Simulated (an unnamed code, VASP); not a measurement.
## One calculation of TiCl3, two programs

The input INCAR:

```
PREC = Accurate ; ENCUT = 400
EDIFF = 1E-6 ; ISMEAR = 0
SIGMA = 0.05 ; LREAL = False
LASPH = True ; NELM = 120
ALGO = Normal ; ISIF = 2
LWAVE = False ; LCHARG = False
GGA = PE ; NBANDS = 43
GGA_COMPAT = False ; NELMDL = -8
```

KPOINTS

```
Automatic mesh
0
Gamma
  12 12 1
```

Contents of POSCAR:

```
TiCl3
1.0
    6.1530024600      0.0000000000      0.0000000000
   -3.0765012300      5.3286564400      0.0000000000
    0.0000000000      0.0000000000     15.7630414300
Ti Cl
2 6
Direct
    0.3333333300      0.6666666700      0.5000000000
    0.6666666700      0.3333333300      0.5000000000
    0.0000000000      0.6447000000      0.5876430300
    0.3553000000      0.3553000000      0.5876430300
    0.6447000000      0.0000000000      0.5876430300
    0.0000000000      0.3553000000      0.4123569700
    0.6447000000      0.6447000000      0.4123569700
    0.3553000000      0.0000000000      0.4123569700
```

Input for the unnamed code:

```yaml
crystal:
  lattice:
    - [6.15300246, 0.0, 0.0]
    - [-3.07650123, 5.32865644, 0.0]
    - [0.0, 0.0, 15.76304143]
  atoms:
    - { symbol: Ti, position: [0.33333333, 0.66666667, 0.5] }
    - { symbol: Ti, position: [0.66666667, 0.33333333, 0.5] }
    - { symbol: Cl, position: [0.0, 0.6447, 0.58764303] }
    - { symbol: Cl, position: [0.3553, 0.3553, 0.58764303] }
    - { symbol: Cl, position: [0.6447, 0.0, 0.58764303] }
    - { symbol: Cl, position: [0.0, 0.3553, 0.41235697] }
    - { symbol: Cl, position: [0.6447, 0.6447, 0.41235697] }
    - { symbol: Cl, position: [0.3553, 0.0, 0.41235697] }
basis:
  ecutwfc: 420
kpoints:
  mp_grid: { grid: [12, 12, 1] }
hamiltonian:
  xc: pbe
scf:
  occupations: { method: gaussian, width: 0.05 }
output:
  forces: true
  eigenvalues: true
  eigenstates:
    nscf_kmesh: { grid: [42, 42, 1] }
    top_band: c6
    de_dk: true
    localisation: true
checkpoint:
  write: ck
  compress: false
  write_wavefunctions: false
  write_every: 100000
```

Alike in both runs: task single point; functional PBE; k mesh 12 × 12 × 1; occupations gaussian, width 0.05 eV; no spin polarisation.

```csv
,VASP,unnamed code
version,VASP 6.6.1,unnamed code
potentials or method,"VASP PAW PBE potentials, release 64 (Ti_sv, Cl)","scalar-relativistic, plane waves, PAW"
plane-wave cutoff (eV),400,420
valence electrons in the cell,66,66
```

|  | VASP | unnamed code | unnamed code less VASP |
| --- | --- | --- | --- |
| rms of the force components (eV/Å) | 0.088 | 0.080 | -0.0081 |

Atom by atom the forces differ by 0.008 eV/Å (rms over components).

Time and hardware:

|  | unnamed code | VASP |
| --- | --- | --- |
| wall time | 95 s | not given |
| run on | 2 threads | 1 core |
| processor | Intel Xeon Platinum 8375C (Ice Lake) | virtual AMD Turin |
| launch command | `dft run input.yaml --threads 2 --pin off --max-ram 5120MiB --backend cpu --events-out ev --progress --plain --runs-dir out` | `mpirun -np 1 vasp_std > vasp.out` |

Each run was timed once on a host shared with other jobs, which can slow it. A run may also have computed things that aren't shown. The unnamed code was a development build. These times show the scale of the cost.
